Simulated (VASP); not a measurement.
# Rh16Se in VASP: notebook

The runs below take Rh16Se through single point, with PBE+D3(BJ).

All numbers are computed with VASP 6.6.1; they aren't measurements. Logs are shortened: lines on timing, memory, paths and dates and some standing lists are left out, and cuts for length are marked.

## (1) The cell of the first run

The cell holds a slab with vacuum, 17 atoms: a = 7.600 Å, b = 5.374 Å, c = 17.031 Å, α = 90.00°, β = 90.00°, γ = 90.00°.

## (2) Single point, PBE+D3(BJ)

Contents of INCAR:

```
SYSTEM = Rh16Se
PREC = Accurate ; ENCUT = 400
EDIFF = 1E-6 ; ISMEAR = 0
SIGMA = 0.05 ; LREAL = .False.
LASPH = .True. ; NELM = 120
ALGO = Normal ; ISIF = 2
LWAVE = .False. ; LCHARG = .False.
GGA = PE ; IVDW = 12
NBANDS = 137 ; GGA_COMPAT = .False.
NELMDL = -8
```

Contents of KPOINTS:

```
regular mesh
0
Gamma
  2 3 1
  0 0 0
```

Contents of POSCAR:

```
Rh16Se
1.0
    7.6000000000      0.0000000000      0.0000000000
    0.0000000000      5.3740120000      0.0000000000
    0.0000000000      0.0000000000     17.0305090000
Rh Se
16 1
Direct
    0.2500000000      0.2500000000      0.0587182000
    0.7500000000      0.2500000000      0.0587182000
    0.2500000000      0.7500000000      0.0587182000
    0.7500000000      0.7500000000      0.0587182000
   -0.0013815878      0.0012435944      0.1292535465
    0.5013727036      0.0012182637      0.1292700590
   -0.0013884448      0.4988089458      0.1291921317
    0.5013984160      0.4988589211      0.1292103310
    0.2500227768      0.2501887375      0.2158639033
    0.7500389463      0.2498913646      0.2132857763
    0.2499780418      0.7501062736      0.2069582980
    0.7499804700      0.7501618699      0.2163315112
   -0.0004570611      0.0024848739      0.2868392432
    0.5005458607      0.0025540024      0.2868321374
   -0.0004445159      0.4976742658      0.2868789405
    0.5006237550      0.4976679144      0.2868115913
    0.2501027213      0.7492996822      0.3527664782
```

Potentials or basis: VASP PAW PBE potentials, release 64 (Rh_pv, Se).

Command:

```sh
$ cat potpaw_PBE.64/Rh_pv/POTCAR potpaw_PBE.64/Se/POTCAR > POTCAR
$ mpirun -np 1 vasp_std > vasp.out
```

OUTCAR:

```text
SYSTEM = Rh16Se
   PREC = Accurate
   ENCUT = 400
   EDIFF = 1E-6
   ISMEAR = 0
   LREAL = .False.
   LASPH = .True.
   NELM = 120
   ISIF = 2
   GGA = PE
   IVDW = 12
   NELMDL = -8
 IVDW          = 12

 ion  position               nearest neighbor table
   1  0.250  0.250  0.059-   7 2.62   5 2.62   8 2.62   6 2.62   9 2.68   3 2.69   3 2.69
   2  0.750  0.250  0.059-   7 2.61   8 2.61   5 2.61   6 2.61  10 2.63   4 2.69   4 2.69
   3  0.250  0.750  0.059-  11 2.52   7 2.63   8 2.63   5 2.63   6 2.63   1 2.69   1 2.69
   4  0.750  0.750  0.059-   8 2.61   7 2.61   5 2.61   6 2.61  12 2.68   2 2.69   2 2.69
   5  0.999  0.001  0.129-   2 2.61   4 2.61   1 2.62   3 2.63   7 2.67  13 2.68  11 2.69   7 2.70
                            10 2.72  12 2.76   9 2.76
   6  0.501  0.001  0.129-   2 2.61   4 2.61   1 2.62   3 2.63   8 2.67  14 2.68  11 2.69   8 2.70
                            10 2.72  12 2.75   9 2.76
   7  0.999  0.499  0.129-   2 2.61   4 2.61   1 2.62   3 2.63   5 2.67  15 2.69  11 2.69   5 2.70
                            10 2.72  12 2.76   9 2.76
   8  0.501  0.499  0.129-   2 2.61   4 2.61   1 2.62   3 2.63   6 2.67  16 2.68  11 2.69   6 2.70
                            10 2.72  12 2.76   9 2.76
   9  0.250  0.250  0.216-  15 2.62  16 2.62  14 2.62  13 2.62   1 2.68  11 2.69  11 2.69   8 2.76
                             6 2.76   7 2.76   5 2.76
  10  0.750  0.250  0.213-   2 2.63  14 2.63  13 2.63  16 2.63  15 2.63  12 2.69  12 2.69   5 2.72
                             6 2.72   7 2.72   8 2.72
  11  0.250  0.750  0.207-  17 2.48   3 2.52   6 2.69   5 2.69   7 2.69   8 2.69   9 2.69   9 2.69
                            13 2.70  15 2.70  14 2.71  16 2.71
  12  0.750  0.750  0.216-  16 2.62  14 2.62  13 2.62  15 2.62   4 2.68  10 2.69  10 2.69   6 2.75
                             5 2.76   8 2.76   7 2.76
  13  1.000  0.002  0.287-  17 2.60   9 2.62  12 2.62  10 2.63  15 2.66   5 2.68  11 2.70  15 2.71

  14  0.501  0.003  0.287-  17 2.60   9 2.62  12 2.62  10 2.63  16 2.66   6 2.68  11 2.71  16 2.71

  15  1.000  0.498  0.287-  17 2.59   9 2.62  12 2.62  10 2.63  13 2.66   7 2.69  11 2.70  13 2.71

  16  0.501  0.498  0.287-  17 2.59   9 2.62  12 2.62  10 2.63  14 2.66   8 2.68  11 2.71  14 2.71

  17  0.250  0.749  0.353-  11 2.48  15 2.59  16 2.59  14 2.60  13 2.60

  LATTYP: Found a simple orthorhombic cell.
 ALAT       =     5.3740120000
 B/A-ratio  =     1.4142134405
 C/A-ratio  =     3.1690493062

  Lattice vectors:

 A1 = (   0.0000000000,  -5.3740120000,   0.0000000000)
 A2 = (   7.6000000000,   0.0000000000,   0.0000000000)
 A3 = (   0.0000000000,   0.0000000000,  17.0305090000)

Analysis of symmetry for initial positions (statically):
=====================================================================
 Subroutine PRICEL returns:
 Original cell was already a primitive cell.

 Routine SETGRP: Setting up the symmetry group for a
 simple orthorhombic supercell.

 Subroutine GETGRP returns: Found  1 space group operations
 (whereof  1 operations were pure point group operations)
 out of a pool of  8 trial point group operations.

The static configuration has the point symmetry C_1 .

Analysis of symmetry for dynamics (positions and initial velocities):
=====================================================================
 Subroutine PRICEL returns:
 Original cell was already a primitive cell.

 Routine SETGRP: Setting up the symmetry group for a
 simple orthorhombic supercell.

 Subroutine GETGRP returns: Found  1 space group operations
 (whereof  1 operations were pure point group operations)
 out of a pool of  8 trial point group operations.

The dynamic configuration has the point symmetry C_1 .

 Subroutine INISYM returns: Found  1 space group operations
 (whereof  1 operations are pure point group operations),
 and found     1 'primitive' translations

----------------------------------------------------------------------------------------

                                     Primitive cell

  volume of cell :     695.5684

  direct lattice vectors                    reciprocal lattice vectors
     7.600000000  0.000000000  0.000000000     0.131578947  0.000000000  0.000000000
     0.000000000  5.374012000  0.000000000     0.000000000  0.186080716  0.000000000
     0.000000000  0.000000000 17.030509000     0.000000000  0.000000000  0.058718151

  length of vectors
     7.600000000  5.374012000 17.030509000     0.131578947  0.186080716  0.058718151

  position of ions in fractional coordinates (direct lattice)
     0.250000000  0.250000000  0.058718200
     0.750000000  0.250000000  0.058718200
     0.250000000  0.750000000  0.058718200
     0.750000000  0.750000000  0.058718200
     0.998618412  0.001243594  0.129253547
     0.501372704  0.001218264  0.129270059
[... 9 lines left out ...]
     0.500623755  0.497667914  0.286811591
     0.250102721  0.749299682  0.352766478

  ion indices of the primitive-cell ions
   primitive index   ion index
                 1           1
                 2           2
                 3           3
                 4           4
                 5           5
                 6           6
[... 9 lines left out ...]
                16          16
                17          17

----------------------------------------------------------------------------------------

 KPOINTS: regular mesh

Automatic generation of k-mesh.
 Grid dimensions read from file:
 generate k-points for:    2    3    1

 Generating k-lattice:

  Cartesian coordinates                     Fractional coordinates (reciprocal lattice)
     0.065789474  0.000000000  0.000000000     0.500000000  0.000000000  0.000000000
     0.000000000  0.062026905  0.000000000     0.000000000  0.333333333  0.000000000
     0.000000000  0.000000000  0.058718151     0.000000000  0.000000000  1.000000000

  Length of vectors
     0.065789474  0.062026905  0.058718151

  Shift w.r.t. Gamma in fractional coordinates (k-lattice)
     0.000000000  0.000000000  0.000000000

 Subroutine IBZKPT returns following result:
 ===========================================

 Found      4 irreducible k-points:

 Following reciprocal coordinates:
            Coordinates               Weight
  0.000000  0.000000  0.000000      1.000000
  0.500000  0.000000  0.000000      1.000000
  0.000000  0.333333  0.000000      2.000000
  0.500000  0.333333  0.000000      2.000000
   k-points           NKPTS =      4   k-points in BZ     NKDIM =      4   number of bands    NBANDS=    137
   number of dos      NEDOS =    301   number of ions     NIONS =     17
   total plane-waves  NPLWV = 201600
   dimension x,y,z NGX =    50 NGY =   36 NGZ =  112
   dimension x,y,z NGXF=   100 NGYF=   72 NGZF=  224
   ions per type =              16   1
   NGX,Y,Z   is equivalent  to a cutoff of  10.94, 11.14, 10.93 a.u.
   NGXF,Y,Z  is equivalent  to a cutoff of  21.87, 22.27, 21.87 a.u.
 SYSTEM =  Rh16Se
   PREC   = accura    normal or accurate (medium, high low for compatibility)
   ISTART =      0    job   : 0-new  1-cont  2-samecut
   ICHARG =      2    charge: 1-file 2-atom 10-const
   ISPIN  =      1    spin polarized calculation?
   LNONCOLLINEAR =      F non collinear calculations
   LSORBIT =      F    spin-orbit coupling
   LASPH  =      T    aspherical Exc in radial PAW
   ENCUT  =  400.0 eV  29.40 Ry    5.42 a.u.  12.39  8.76 27.77*2*pi/ulx,y,z
   NELM   =    120;   NELMIN=  2; NELMDL= -8     # of ELM steps
   EDIFF  = 0.1E-05   stopping-criterion for ELM
   LREAL  =      F    real-space projection
   EDIFFG = 0.1E-04   stopping-criterion for IOM
   NSW    =      0    number of steps for IOM
   IBRION =     -1    ionic relax: 0-MD 1-quasi-New 2-CG
   NFREE  =      0    steps in history (QN), initial steepest desc. (CG)
   ISIF   =      2    stress and relaxation
   ISYM   =      2    0-nonsym 1-usesym 2-fastsym
   POTIM  = 0.5000    time-step for ionic-motion
   TEBEG  =    0.0;   TEEND  =   0.0 temperature during run
   PSTRESS=    0.0 pullay stress
   NELECT =     246.0000    total number of electrons
   NUPDOWN=      -1.0000    fix difference up-down
   EMIN   =  10.00;   EMAX   =-10.00  energy-range for DOS
   EFERMI =   0.00;   METHOD = LEGACY
   ISMEAR =     0;   SIGMA  =   0.05  broadening in eV -4-tet -1-fermi 0-gaus
   EFERMI_NEDOS =   21; number of points for ismear=-14 and -15
   IALGO  =     38    algorithm
   IMIX   =      4    mixing-type and parameters
     AMIX     =   0.40;   BMIX     =  1.00
     AMIX_MAG =   1.60;   BMIX_MAG =  1.00
  volume/ion in A,a.u.               =      40.92       276.11
  Fermi-wavevector in a.u.,A,eV,Ry     =   1.157728  2.187789 18.236357  1.340334
  Thomas-Fermi vector in A             =   2.294337
   LORBIT       =      0    0 simple, 1 ext, 2 COOP (PROOUT), +10 PAW based schemes
   GGA     = PE    functional components
   LHFCALC =     F    Hartree Fock is set to
   AEXX    =    0.0000 exact exchange contribution
   IVDW    =    12    specifies the selected vdW correction
   LEPSILON=     F    determine dielectric tensor
   LRPA    =     F    only Hartree local field effects (RPA)
 non-spin polarized calculation
 Gauss-broadening in eV      SIGMA  =   0.05
  energy-cutoff  :      400.00
  volume of cell :      695.57
 maximum number of plane-waves:     12675
 NGX is ok and might be reduce to    50

 number of electron     245.9999823 magnetization

 Free energy of the ion-electron system (eV)
  ---------------------------------------------------
  ext. energy  EPLUGINS =         0.00000000
  ---------------------------------------------------
  free energy    TOTEN  =      -109.21153427 eV

  energy without entropy =     -109.15424888  energy(sigma->0) =     -109.18289158

 E-fermi :   0.8031     XC(G=0):  -5.8626

 val. band max:        0.7977730286   @ k =   0.0000   0.3333   0.0000
 cond. band min:       0.8083690378   @ k =   0.0000   0.0000   0.0000
 fundamental gap:      0.0105960092
 Fermi energy:         0.8030731301

 k-point     1 :       0.0000    0.0000    0.0000
  band No.  band energies     occupation
      1     -46.2120      2.00000
      2     -46.1779      2.00000
      3     -46.1703      2.00000
      4     -46.0808      2.00000
      5     -46.0766      2.00000
      6     -46.0552      2.00000
[... 541 lines left out ...]
    134       1.3036      0.00000
    135       1.3392      0.00000
 [bands above 135 left out]

------------------------ aborting loop because EDIFF is reached ----------------------------------------

 Edisp (eV)   -6.66999

 E8    (eV) :    -3.1333

  FORCE on cell =-STRESS in cart. coord.  units (eV):
  Direction    XX          YY          ZZ          XY          YZ          ZX
  --------------------------------------------------------------------------------------
  -------------------------------------------------------------------------------------
  Total     -13.97172   -12.64441    -1.99814     0.00019    -0.00095    -0.02268
  in kB     -32.18256   -29.12523    -4.60253     0.00043    -0.00218    -0.05224
  external pressure =      -21.97 kB  Pullay stress =        0.00 kB

 VOLUME and BASIS-vectors are now :
 -----------------------------------------------------------------------------
  energy-cutoff  :      400.00
  volume of cell :      695.57
      direct lattice vectors                 reciprocal lattice vectors
     7.600000000  0.000000000  0.000000000     0.131578947  0.000000000  0.000000000
     0.000000000  5.374012000  0.000000000     0.000000000  0.186080716  0.000000000
     0.000000000  0.000000000 17.030509000     0.000000000  0.000000000  0.058718151

 POSITION                                       TOTAL-FORCE (eV/Angst)
 -----------------------------------------------------------------------------------
      1.90000      1.34350      1.00000         0.001111      0.001408      0.282545
      5.70000      1.34350      1.00000        -0.001090      0.001345     -0.038281
      1.90000      4.03051      1.00000         0.000351      0.000638     -0.659451
      5.70000      4.03051      1.00000        -0.000170      0.000807      0.400390
      7.58950      0.00668      2.20125         0.001273     -0.006172     -0.000671
      3.81043      0.00655      2.20153         0.000084     -0.003482     -0.003771
[... 9 lines left out ...]
      3.80474      2.67447      4.88455         0.003910     -0.004404      0.003364
      1.90078      4.02675      6.00779        -0.000703      0.006012      0.024885
 -----------------------------------------------------------------------------------
    total drift:                                0.000068      0.000283      0.002523

  FREE ENERGIE OF THE ION-ELECTRON SYSTEM (eV)
  ---------------------------------------------------
  free  energy   TOTEN  =      -115.8815274171 eV

  energy  without entropy=     -115.8242420246  energy(sigma->0) =     -115.85288472
```

Run time: 22 min. Hardware: 1 thread of Oxide Virtual Turin-like, shared host; peak memory 0.54 GiB.

Results:

- Free energy: -115.8815 eV
- Largest force: 0.659 eV/Å
- Band gap on the k mesh: zero (bands 123 and 124 overlap by 0.36 eV)
- Dispersion energy per atom: -0.392 eV

Forces in eV/Å, atoms in the order of the input:
```
Rh   0.001  0.001  0.283
Rh  -0.001  0.001 -0.038
Rh   0.000  0.001 -0.659
Rh   0.000  0.001  0.400
Rh   0.001 -0.006 -0.001
Rh   0.000 -0.003 -0.004
Rh  -0.001  0.005  0.006
Rh   0.001  0.001 -0.001
Rh   0.000 -0.005 -0.005
Rh   0.002  0.011 -0.004
Rh   0.003  0.002 -0.001
Rh   0.007 -0.007 -0.006
Rh  -0.009  0.004  0.004
Rh   0.004  0.000  0.006
Rh  -0.013 -0.007 -0.007
Rh   0.004 -0.004  0.003
Se  -0.001  0.006  0.025
```

Caveat: the k points lie up to 0.41 Å⁻¹ apart; there is no dipole correction, which matters where the two faces differ.

## (3) Single point, PBE+D3(BJ)

Contents of INCAR:

```
SYSTEM = Rh16Se
  PREC = Accurate
  ENCUT = 400
  EDIFF = 1E-6
  ISMEAR = 0
  SIGMA = 0.05
  LREAL = .False.
  LASPH = .True.
  NELM = 120
  ALGO = Normal
  ISIF = 2
  LWAVE = .False.
  LCHARG = .False.
  GGA = PE
  IVDW = 12
  NBANDS = 137
  GGA_COMPAT = .False.
  NELMDL = -8
```

KPOINTS is that of step 2.

Contents of POSCAR:

```
Rh16Se
1.0
    7.6000000000      0.0000000000      0.0000000000
    0.0000000000      5.3740120000      0.0000000000
    0.0000000000      0.0000000000     17.0305090000
Rh Se
16 1
Direct
    0.2500000000      0.2500000000      0.0587182098
    0.7500000000      0.2500000000      0.0587182098
    0.2500000000      0.7500000000      0.0587182098
    0.7500000000      0.7500000000      0.0587182098
   -0.0013815789      0.0012435774      0.1292535649
    0.5013727632      0.0012182704      0.1292700647
   -0.0013884211      0.4988088973      0.1291921457
    0.5013984211      0.4988589531      0.1292103483
    0.2500227632      0.2501886858      0.2158638946
    0.7500389474      0.2498913289      0.2132857568
    0.2499780263      0.7501062521      0.2069582888
    0.7499805263      0.7501618902      0.2163315260
   -0.0004571053      0.0024849219      0.2868392248
    0.5005459211      0.0025539578      0.2868321199
   -0.0004444737      0.4976741771      0.2868789183
    0.5006236842      0.4976678504      0.2868115686
    0.2501027632      0.7492995922      0.3527664969
```

Potentials or basis: VASP PAW PBE potentials, release 64 (Rh_pv, Se).

Command:

```sh
$ cat potpaw_PBE.64/Rh_pv/POTCAR potpaw_PBE.64/Se/POTCAR > POTCAR
$ mpirun -np 1 vasp_std > vasp.out
```

Run time: 22 min. Hardware: 1 thread of Oxide Virtual Turin-like, shared host; peak memory 0.54 GiB.

Results (log left out):

```
Free energy                : -115.8815 eV
Largest force              : 0.659 eV/Å
Band gap on the k mesh     : zero (bands 123 and 124 overlap by 0.36 eV)
Dispersion energy per atom : -0.392 eV
```

Forces in eV/Å, atoms in the order of the input:
```
Rh   0.001  0.001  0.283
Rh  -0.001  0.001 -0.038
Rh   0.000  0.001 -0.659
Rh   0.000  0.001  0.400
Rh   0.001 -0.006 -0.001
Rh   0.000 -0.003 -0.004
Rh  -0.001  0.005  0.006
Rh   0.001  0.001 -0.001
Rh   0.000 -0.005 -0.005
Rh   0.002  0.011 -0.004
Rh   0.003  0.002 -0.001
Rh   0.007 -0.007 -0.006
Rh  -0.009  0.004  0.004
Rh   0.004  0.000  0.006
Rh  -0.013 -0.007 -0.007
Rh   0.004 -0.004  0.003
Se  -0.001  0.006  0.025
```

Levels at points of the mesh, in eV from the Fermi level:
```tsv
k point	band 120	band 121	band 122	band 123	band 124	band 125
(0.00, 0.00, 0.00)	0.15	0.19	0.20	0.26	0.28	0.37
(0.50, 0.00, 0.00)	-0.14	-0.07	-0.03	0.02	0.05	0.06
```

Caveat: the k points lie up to 0.41 Å⁻¹ apart; there is no dipole correction, which matters where the two faces differ.
